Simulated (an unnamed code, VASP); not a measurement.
# Re in VASP and in the unnamed code

Contents of INCAR:

```
PREC = Accurate
ENCUT = 600
EDIFF = 1E-7
ISMEAR = 0
SIGMA = 0.1
LREAL = False
LASPH = True
NELM = 100
ALGO = Normal
ISIF = 3
LWAVE = False
LCHARG = False
GGA = PE
IBRION = 2
NSW = 100
EDIFFG = -0.005
```

KPOINTS

```
regular mesh
0
Gamma
  18 18 10
```

POSCAR

```
Re
1.0
    2.7999841138      0.0000000000      0.0000000000
   -1.3999920569      2.4248573728      0.0000000000
    0.0000000000      0.0000000000      4.4254529685
Re
2
Direct
    0.3333333333      0.6666666667      0.2500000000
    0.6666666667      0.3333333333      0.7500000000
```

Input for the unnamed code:

```yaml
crystal:
  lattice:
    - [2.7999841138, 0.0, 0.0]
    - [-1.3999920569, 2.4248573728, 0.0]
    - [0.0, 0.0, 4.4254529685]
  atoms:
    - { symbol: Re, position: [0.3333333333, 0.6666666667, 0.25] }
    - { symbol: Re, position: [0.6666666667, 0.3333333333, 0.75] }
basis:
  ecutwfc: 420
kpoints:
  mp_grid: { grid: [18, 18, 10] }
hamiltonian:
  xc: pbe
scf:
  occupations: { method: gaussian, width: 0.1 }
output:
  forces: true
  stress: true
  eigenvalues: true
  write_density: true
  write_potential: true
  elf: true
  volumetric_format: npy
relax:
  adjacent_minimum: "off"
  f_tol: 0.005
  max_steps: 80
  cell: { stress_tol: 0.05 }
```

Alike in both runs: task relaxation of cell and atoms; functional PBE; k mesh 18 × 18 × 10; occupations gaussian, width 0.1 eV; no spin polarisation.

|  | VASP | unnamed code |
| --- | --- | --- |
| version | VASP 6.6.1 | unnamed code |
| potentials or method | VASP PAW PBE potentials, release 64 (Re) | scalar-relativistic, plane waves, PAW |
| plane-wave cutoff (eV) | 600 | 420 |
| valence electrons in the cell | 14 | 30 |

```tsv
	VASP	unnamed code	unnamed code less VASP
gap on the k mesh at the Fermi level, each at its own relaxed structure (eV)	none	none	-
relaxed volume (Å³/atom)	14.93	14.95	+0.016
relaxed length of the cell vector where the two differ most in proportion (Å)	4.481	4.484	+0.0027
```

A gap of «none» marks a metal or a gap that the smearing closes. VASP's potentials hold 14 valence electrons a cell and the unnamed code's 30, so a difference there can come from the potentials and not from the codes.

Spin-orbit coupling is off throughout.

Time and hardware:

|  | VASP | unnamed code |
| --- | --- | --- |
| wall time | not given | 8.5 s |
| run on | 1 core | 2 threads |
| processor | Intel Xeon 6975P-C (Granite Rapids) | AMD EPYC 9R45 (Zen 5) |
| launch command | `mpirun -np 1 vasp_std > vasp.out` | `dft run input.yaml --threads 2 --pin off --max-ram 5120MiB --backend cpu --events-out ev --progress --plain --runs-dir out` |

Each time is that of a single run on a host shared with other jobs, which can slow it. The unnamed code's time covers its whole relaxation, of 6 steps. The unnamed code was a development build. These times show the scale of the cost.
